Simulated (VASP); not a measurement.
# PtS2 in VASP: single point with PBE+D4

Aim: the single point of PtS2 with PBE+D4.

Program: VASP 6.6.1. These are calculated values, not measurements. Logs are shortened: lines on timing, memory, paths and dates and some standing lists are left out, and cuts for length are marked.

**1. The cell of the first run**

The cell holds a slab with vacuum, 3 atoms: a = 3.582 Å, b = 3.582 Å, c = 23.540 Å, α = 90.00°, β = 90.00°, γ = 120.00°.

**2. Single point, PBE+D4**

Input file INCAR:

```
PREC     = Accurate       # precision mode
ENCUT    = 400            # plane-wave cutoff, eV
EDIFF    = 1E-6           # SCF threshold, eV
ISMEAR   = 0              # smearing method
SIGMA    = 0.04           # smearing width, eV
LREAL    = F              # projectors in reciprocal space
LASPH    = T              # aspherical terms in the spheres
NELM     = 120            # most SCF steps
ALGO     = Normal         # electronic algorithm
ISIF     = 2              # what is computed and relaxed
LWAVE    = F              # write WAVECAR
LCHARG   = F              # write CHGCAR
LDIPOL   = T            
IDIPOL   = 3            
DIPOL    = 0.5 0.5 0.623
GGA      = PE             # functional
IVDW     = 13             # dispersion correction
NBANDS   = 18             # bands
GGA_COMPAT= F            
NELMDL   = -8
```

Input file KPOINTS:

```
regular mesh
0
Gamma
  12 12 1
```

Input file POSCAR:

```
PtS2
1.0
    3.5821244920      0.0000000000      0.0000000000
   -1.7910622460      3.1022108095      0.0000000000
    0.0000000000      0.0000000000     23.5400000000
S Pt
2 1
Direct
    0.0000000000      0.0000000000      0.5719078431
    0.6666666667      0.3333333333      0.6751112605
    0.3333333333      0.6666666667      0.6232846604
```

Potentials or basis: VASP PAW PBE potentials, release 64 (S, Pt).

On the command line:

```bash
> cat potpaw_PBE.64/S/POTCAR potpaw_PBE.64/Pt/POTCAR > POTCAR
> mpirun -np 1 vasp_std > vasp.out
```

OUTCAR:

```text
PREC = Accurate
   ENCUT = 400
   EDIFF = 1E-6
   ISMEAR = 0
   LREAL = F
   LASPH = T
   NELM = 120
   ISIF = 2
   GGA = PE
   IVDW = 13
   NELMDL = -8

 ion  position               nearest neighbor table
   1  0.000  0.000  0.572-   3 2.40   3 2.40   3 2.40
   2  0.667  0.333  0.675-   3 2.40   3 2.40   3 2.40
   3  0.333  0.667  0.623-   1 2.40   1 2.40   1 2.40   2 2.40   2 2.40   2 2.40

  LATTYP: Found a hexagonal cell.
 ALAT       =     3.5821244920
 C/A-ratio  =     6.5715192346

  Lattice vectors:

 A1 = (   3.5821244920,   0.0000000000,   0.0000000000)
 A2 = (  -1.7910622460,   3.1022108095,   0.0000000000)
 A3 = (   0.0000000000,   0.0000000000,  23.5400000000)

Analysis of symmetry for initial positions (statically):
=====================================================================
 Subroutine PRICEL returns:
 Original cell was already a primitive cell.

 Routine SETGRP: Setting up the symmetry group for a
 hexagonal supercell.

 Subroutine GETGRP returns: Found  6 space group operations
 (whereof  6 operations were pure point group operations)
 out of a pool of 24 trial point group operations.

The static configuration has the point symmetry C_3v.

Analysis of symmetry for dynamics (positions and initial velocities):
=====================================================================
 Subroutine PRICEL returns:
 Original cell was already a primitive cell.

 Routine SETGRP: Setting up the symmetry group for a
 hexagonal supercell.

 Subroutine GETGRP returns: Found  6 space group operations
 (whereof  6 operations were pure point group operations)
 out of a pool of 24 trial point group operations.

The dynamic configuration has the point symmetry C_3v.

 Subroutine INISYM returns: Found  6 space group operations
 (whereof  6 operations are pure point group operations),
 and found     1 'primitive' translations

----------------------------------------------------------------------------------------

                                     Primitive cell

  volume of cell :     261.5884

  direct lattice vectors                    reciprocal lattice vectors
     3.582124492  0.000000000  0.000000000     0.279163944  0.161175378  0.000000000
    -1.791062246  3.102210809  0.000000000     0.000000000  0.322350756  0.000000000
     0.000000000  0.000000000 23.540000000     0.000000000  0.000000000  0.042480884

  length of vectors
     3.582124492  3.582124492 23.540000000     0.322350756  0.322350756  0.042480884
[... 84 lines left out ...]
   ISYM   =      2    0-nonsym 1-usesym 2-fastsym
   POTIM  = 0.5000    time-step for ionic-motion
   TEBEG  =    0.0;   TEEND  =   0.0 temperature during run
   PSTRESS=    0.0 pullay stress
   NELECT =      22.0000    total number of electrons
   NUPDOWN=      -1.0000    fix difference up-down
   EMIN   =  10.00;   EMAX   =-10.00  energy-range for DOS
   EFERMI =   0.00;   METHOD = LEGACY
   ISMEAR =     0;   SIGMA  =   0.04  broadening in eV -4-tet -1-fermi 0-gaus
   EFERMI_NEDOS =   21; number of points for ismear=-14 and -15
   IALGO  =     38    algorithm
   IMIX   =      4    mixing-type and parameters
     AMIX     =   0.40;   BMIX     =  1.00
     AMIX_MAG =   1.60;   BMIX_MAG =  1.00
  volume/ion in A,a.u.               =      87.20       588.43
  Fermi-wavevector in a.u.,A,eV,Ry     =   0.717259  1.355424  6.999667  0.514461
  Thomas-Fermi vector in A             =   1.805893
   LORBIT       =      0    0 simple, 1 ext, 2 COOP (PROOUT), +10 PAW based schemes
   GGA     = PE    functional components
   LHFCALC =     F    Hartree Fock is set to
   AEXX    =    0.0000 exact exchange contribution
   IVDW    =    13    specifies the selected vdW correction
   LEPSILON=     F    determine dielectric tensor
   LRPA    =     F    only Hartree local field effects (RPA)
 non-spin polarized calculation
 Gauss-broadening in eV      SIGMA  =   0.04
  energy-cutoff  :      400.00
  volume of cell :      261.59
 maximum number of plane-waves:      4780
 NGX is ok and might be reduce to    24
   NGX = 11   NGY = 11   NGZ = 77

 dipolmoment           0.000000      0.000000      0.000805 electrons x Angstroem

 number of electron      21.9999993 magnetization

 dipolmoment           0.000000      0.000000     -0.000047 electrons x Angstroem

 Free energy of the ion-electron system (eV)
  ---------------------------------------------------
  ext. energy  EPLUGINS =         0.00000000
  ---------------------------------------------------
  free energy    TOTEN  =       -15.45657773 eV

  energy without entropy =      -15.45657773  energy(sigma->0) =      -15.45657773

 E-fermi :  -3.5425     XC(G=0):  -2.7766

 val. band max:       -3.7733808394   @ k =   0.1667   0.1667   0.0000
 cond. band min:      -2.0139289182   @ k =   0.2500  -0.0000   0.0000
 fundamental gap:      1.7594519212
 Fermi energy:        -3.5424807775

 k-point     1 :       0.0000    0.0000    0.0000
  band No.  band energies     occupation
      1     -17.7813      2.00000
      2     -15.5209      2.00000
      3      -9.3547      2.00000
      4      -9.3547      2.00000
      5      -8.9201      2.00000
      6      -6.6384      2.00000
[... 376 lines left out ...]
      5      -8.8870      2.00000
      6      -7.2134      2.00000
[... 10 lines left out ...]
     17       5.5920      0.00000
     18       5.6058      0.00000

------------------------ aborting loop because EDIFF is reached ----------------------------------------

 vacuum level on the upper side and lower side of the slab       (xc-potential included)        -0.285        -0.287

  DFT-D4 for vdW energy calculation

  Edisp (eV):   -0.90873

  FORCE on cell =-STRESS in cart. coord.  units (eV):
  Direction    XX          YY          ZZ          XY          YZ          ZX
  --------------------------------------------------------------------------------------
  -------------------------------------------------------------------------------------
  Total      -1.01082    -1.01082    -0.01533     0.00000     0.00000     0.00000
  in kB      -6.19105    -6.19105    -0.09391     0.00000     0.00000     0.00000
  external pressure =       -4.16 kB  Pullay stress =        0.00 kB

 VOLUME and BASIS-vectors are now :
 -----------------------------------------------------------------------------
  energy-cutoff  :      400.00
  volume of cell :      261.59
      direct lattice vectors                 reciprocal lattice vectors
     3.582124492  0.000000000  0.000000000     0.279163944  0.161175378  0.000000000
    -1.791062246  3.102210809  0.000000000     0.000000000  0.322350756  0.000000000
     0.000000000  0.000000000 23.540000000     0.000000000  0.000000000  0.042480884

 POSITION                                       TOTAL-FORCE (eV/Angst)
 -----------------------------------------------------------------------------------
      0.00000      0.00000     13.46271         0.000000      0.000000     -0.035647
      1.79106      1.03407     15.89212        -0.000000      0.000000     -0.060664
     -0.00000      2.06814     14.67212         0.000000      0.000000      0.096311
 -----------------------------------------------------------------------------------
    total drift:                               -0.000000      0.000000      0.000098

  FREE ENERGIE OF THE ION-ELECTRON SYSTEM (eV)
  ---------------------------------------------------
  free  energy   TOTEN  =       -16.3653052609 eV

  energy  without entropy=      -16.3653052609  energy(sigma->0) =      -16.36530526

 vacuum level on the upper side and lower side of the slab         2.285         2.282
```

stdout:

```text
POSCAR found type information on POSCAR S Pt
 POSCAR found :  2 types and       3 ions
 scaLAPACK will be used
 LDA part: xc-table for (Slater+PW92), standard interpolation
 POSCAR, INCAR and KPOINTS ok, starting setup
 FFT: planning ... GRIDC
 FFT: planning ... GRID_SOFT
 FFT: planning ... GRID
 WAVECAR not read
 entering main loop
```

It took 70 s on 1 thread of Intel Xeon 8481C, shared host; peak memory 0.3 GiB.

Results:

```
Free energy                : -16.3653 eV
Largest force              : 0.096 eV/Å
Band gap on the k mesh     : 1.76 eV (least direct gap 1.90 eV)
Dispersion energy per atom : -0.303 eV
```

Forces in eV/Å, atoms in the order of the input:
```
S    0.000  0.000 -0.036
S    0.000  0.000 -0.061
Pt   0.000  0.000  0.096
```

Levels at points of the mesh, in eV from the valence-band top:
```csv
k point,band 7,band 8,band 9,band 10,band 11,band 12,band 13,band 14,band 15,band 16
"(0.00, 0.00, 0.00)",-2.86,-0.77,-0.65,-0.31,-0.31,3.20,3.20,5.40,5.79,6.23
"(0.50, 0.00, 0.00)",-2.21,-2.14,-2.07,-1.70,-1.36,2.78,2.99,5.55,6.80,8.47
```

Caveat: spin-orbit coupling is left out, which moves the levels of the heavy elements.
